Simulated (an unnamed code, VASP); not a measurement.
**Sn2Sb3Te: VASP beside the unnamed code**

File INCAR:

```
SYSTEM = Sn2Sb3Te
  PREC = Accurate
  ENCUT = 600
  EDIFF = 1E-6
  ISMEAR = 0
  SIGMA = 0.2
  LREAL = .False.
  LASPH = .True.
  NELM = 60
  ALGO = Normal
  ISIF = 3
  LWAVE = .False.
  LCHARG = .False.
  GGA = PE
  IBRION = 2
  NSW = 36
  EDIFFG = -0.08
```

The input KPOINTS:

```
Automatic mesh
0
Gamma
  4 4 2
  0 0 0
```

The input POSCAR:

```
Sn2Sb3Te
1.0
    4.5184786800      0.0000000000      0.0000000000
    0.0000000000      4.5184786800      0.0000000000
    0.0000000000      0.0000000000     10.6044665200
Sn Sb Te
2 3 1
Direct
    0.5000000000      0.0000000000      0.5703892200
    0.0000000000      0.5000000000      0.5703892200
    0.5000000000      0.5000000000      0.3320905100
    0.0000000000      0.0000000000      0.3087301100
    0.0000000000      0.0000000000      0.9936991300
    0.5000000000      0.5000000000      0.7957292300
```

Input for the unnamed code:

```yaml
crystal:
  lattice:
    - [4.51847868, 0.0, 0.0]
    - [0.0, 4.51847868, 0.0]
    - [0.0, 0.0, 10.60446652]
  atoms:
    - { symbol: Sn, position: [0.5, 0.0, 0.57038922] }
    - { symbol: Sn, position: [0.0, 0.5, 0.57038922] }
    - { symbol: Sb, position: [0.5, 0.5, 0.33209051] }
    - { symbol: Sb, position: [0.0, 0.0, 0.30873011] }
    - { symbol: Sb, position: [0.0, 0.0, 0.99369913] }
    - { symbol: Te, position: [0.5, 0.5, 0.79572923] }
basis:
  ecutwfc: 420
kpoints:
  mp_grid: { grid: [4, 4, 2] }
hamiltonian:
  xc: pbe
scf:
  occupations: { method: gaussian, width: 0.2 }
  lower_state_search: "off"
output:
  forces: true
  stress: true
  eigenvalues: true
relax:
  adjacent_minimum: "off"
  f_tol: 0.08
  max_steps: 16
  cell: { stress_tol: 0.8 }
```

Alike in both runs: task relaxation of cell and atoms; functional PBE; k mesh 4 × 4 × 2; occupations gaussian, width 0.2 eV; no spin polarisation.

|  | VASP | unnamed code |
| --- | --- | --- |
| version | VASP 6.6.1 | unnamed code |
| potentials or method | VASP PAW PBE potentials, release 64 (Sn_d, Sb, Te) | scalar-relativistic, plane waves, PAW |
| plane-wave cutoff (eV) | 600 | 420 |
| valence electrons in the cell | 49 | 89 |

VASP gave:

```
gap on the k mesh at the Fermi level, each at its own relaxed structure (eV)  : none
relaxed volume (Å³/atom)                                                      : 29.38
relaxed length of the cell vector where the two differ most in proportion (Å) : 8.763
```

Question: What did the unnamed code give for the same quantities?

Answer: gap on the k mesh at the Fermi level, each at its own relaxed structure (eV): none; relaxed volume (Å³/atom): 29.60; relaxed length of the cell vector where the two differ most in proportion (Å): 8.802.

A gap of «none» marks a metal or a gap that the smearing closes. VASP's potentials hold 49 valence electrons a cell and the unnamed code's 89, so a difference there can come from the potentials and not from the codes.

Neither program's run includes spin-orbit coupling. Noted on VASP's run: the volume moved by over 15 %.

Time and hardware:

|  | VASP | unnamed code |
| --- | --- | --- |
| wall time | not given | 152 s |
| run on | 1 core | 1 thread |
| processor | Intel Xeon 8259CL | Intel Xeon Platinum 8259CL (Skylake/Cascade Lake) |
| launch command | `mpirun -np 1 vasp_std > vasp.out` | `dft run input.yaml --threads 1 --pin off --max-ram 2560MiB --backend cpu --events-out ev --progress --plain --runs-dir out` |

Each run was timed once on a shared host, so it is rough. The unnamed code's time covers its whole relaxation, of 13 steps. The unnamed code was a development build.
